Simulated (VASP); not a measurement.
Wanted: the native input for a VASP 6.6.1 run.

```yaml
Task: single point
Functional: PBE
Potentials_or_basis: VASP PAW PBE potentials, release 64 (Mn_pv, Al, B)
Cutoff: 500 eV
k_mesh: 4 × 4 × 5
Occupations: gaussian, width 0.2 eV
Spin: collinear spin, ferromagnetic start
Starting_moments: "[4.0, 0.0, 0.0, 0.0, 0.0, 0.0] μB"
Dipole_correction: no
Further_INCAR_settings: ALGO = Normal; EDIFF = 1e-06; NBANDS = 27
```

The structure of MnAl2B3 lies in POSCAR:

```
MnAl2B3
1.0
    4.5701234748     -0.0000000028      0.0000000000
   -2.2850617350      3.9578430290      0.0000000000
    0.0000000000      0.0000000000      3.5942698454
Mn Al B
1 2 3
Direct
    0.0000000000      0.0000000000      0.0000000000
    0.6666666667      0.3333333333      0.0000000000
    0.3333333333      0.6666666667      0.0000000000
    0.5000000000      0.0000000000      0.5000000000
    0.0000000000      0.5000000000      0.5000000000
    0.5000000000      0.5000000000      0.5000000000
```

The cell was generated, and may not be a known phase.

One way to write it, as run:

INCAR

```
ALGO     = Normal         # electronic algorithm
EDIFF    = 1E-6           # SCF threshold, eV
ENCUT    = 500            # plane-wave cutoff, eV
GGA      = PE             # functional
GGA_COMPAT= False        
ISIF     = 2              # what is computed and relaxed
ISMEAR   = 0              # smearing method
ISPIN    = 2              # spin polarisation
LASPH    = True           # aspherical terms in the spheres
LCHARG   = False          # write CHGCAR
LMAXMIX  = 4              # l up to which the mixer works
LORBIT   = 11             # projections on sites
LREAL    = False          # projectors in reciprocal space
LWAVE    = False          # write WAVECAR
MAGMOM   = 4 0 0 0 0 0    # initial moments
NBANDS   = 27             # bands
NELM     = 200            # most SCF steps
PREC     = Accurate       # precision mode
SIGMA    = 0.2            # smearing width, eV
```

KPOINTS

```
k-points
0
Gamma
  4 4 5
```

Potentials or basis: VASP PAW PBE potentials, release 64 (Mn_pv, Al, B).

The run is started by

```sh
$ cat potpaw_PBE.64/Mn_pv/POTCAR potpaw_PBE.64/Al/POTCAR potpaw_PBE.64/B/POTCAR > POTCAR
$ mpirun -np 1 vasp_std > vasp.out
```

It gave:

```
Pressure                                              : -0.1 GPa
Net moment                                            : 3.62 μB per cell
Site moments                                          : Mn +3.40; Al -0.02; B +0.04 μB
Valence electrons inside the program's atomic spheres : Mn 11.54; Al 0.83; B 1.68
```

Caveat: the k points lie up to 0.40 Å⁻¹ apart; a cell with one magnetic atom can't hold antiferromagnetic order, which such compounds often take.

Run time: 76 s on 1 thread of Intel Xeon 8481C (shared host), peak memory 0.22 GiB.
